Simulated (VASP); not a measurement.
Here is a VASP 6.6.1 calculation.

Contents of INCAR:

```
SYSTEM = CdPtC6N6
PREC     = Accurate       ! precision mode
ENCUT    = 520            ! plane-wave cutoff, eV
EDIFF    = 1E-8           ! SCF threshold, eV
ISMEAR   = 1              ! smearing method
SIGMA    = 0.1            ! smearing width, eV
LREAL    = .False.        ! projectors in reciprocal space
LASPH    = .True.         ! aspherical terms in the spheres
NELM     = 200            ! most SCF steps
ALGO     = Normal         ! electronic algorithm
ISIF     = 2              ! what is computed and relaxed
LWAVE    = .False.        ! write WAVECAR
LCHARG   = .False.        ! write CHGCAR
LMAXMIX  = 4              ! l up to which the mixer works
LDAU     = .True.         ! DFT+U
LDAUTYPE = 2            
LDAUL    = -1 2 -1 -1     ! shell
LDAUU    = 0 4 0 0        ! U, eV
LDAUJ    = 0 0 0 0      
LDAUPRINT= 1            
GGA      = PE             ! functional
LEFG     = .True.       
NBANDS   = 59             ! bands
GGA_COMPAT= .False.
```

File KPOINTS:

```
Automatic mesh
0
Gamma
  5 5 5
  0 0 0
```

The input POSCAR:

```
CdPtC6N6
1.0
    0.0000000000      5.4730500000      5.4730500000
    5.4730500000      0.0000000000      5.4730500000
    5.4730500000      5.4730500000      0.0000000000
Cd Pt C N
1 1 6 6
Direct
    0.5000000000      0.5000000000      0.5000000000
    0.0000000000      0.0000000000      0.0000000000
    0.8167187910      0.1832812090      0.8167187910
    0.8167187910      0.1832812090      0.1832812090
    0.1832812090      0.8167187910      0.1832812090
    0.1832812090      0.8167187910      0.8167187910
    0.8167187910      0.8167187910      0.1832812090
    0.1832812090      0.1832812090      0.8167187910
    0.7109900483      0.2890099517      0.7109900483
    0.7109900483      0.2890099517      0.2890099517
    0.2890099517      0.7109900483      0.2890099517
    0.2890099517      0.7109900483      0.7109900483
    0.7109900483      0.7109900483      0.2890099517
    0.2890099517      0.2890099517      0.7109900483
```

Potentials or basis: VASP PAW PBE potentials, release 64 (Cd_sv_GW, Pt_sv_GW, C, N).

Command:

```bash
$ cat potpaw_PBE.64/Cd_sv_GW/POTCAR potpaw_PBE.64/Pt_sv_GW/POTCAR potpaw_PBE.64/C/POTCAR potpaw_PBE.64/N/POTCAR > POTCAR
$ mpirun -np 1 vasp_std > vasp.out
```

(1) Estimate the band gap on the k mesh.

(2) Predict the pressure.

## Answers

(1) 5.46 eV (least direct gap 5.61 eV).

(2) 1.5 GPa.

Caveat: without QUAD_EFG the Cq values of the log hold for a quadrupole moment of 1 mb, not for the nuclei; spin-orbit coupling is left out, which moves the levels of the heavy elements; an odd mesh through Γ misses points on the zone boundary, where band edges can lie.

Timing: the VASP run behind this (14 atoms in its input) needed 6.9 min of wall time on one MPI rank of Intel Xeon Platinum 8488C (Sapphire Rapids). The host was shared, so the time is rough.
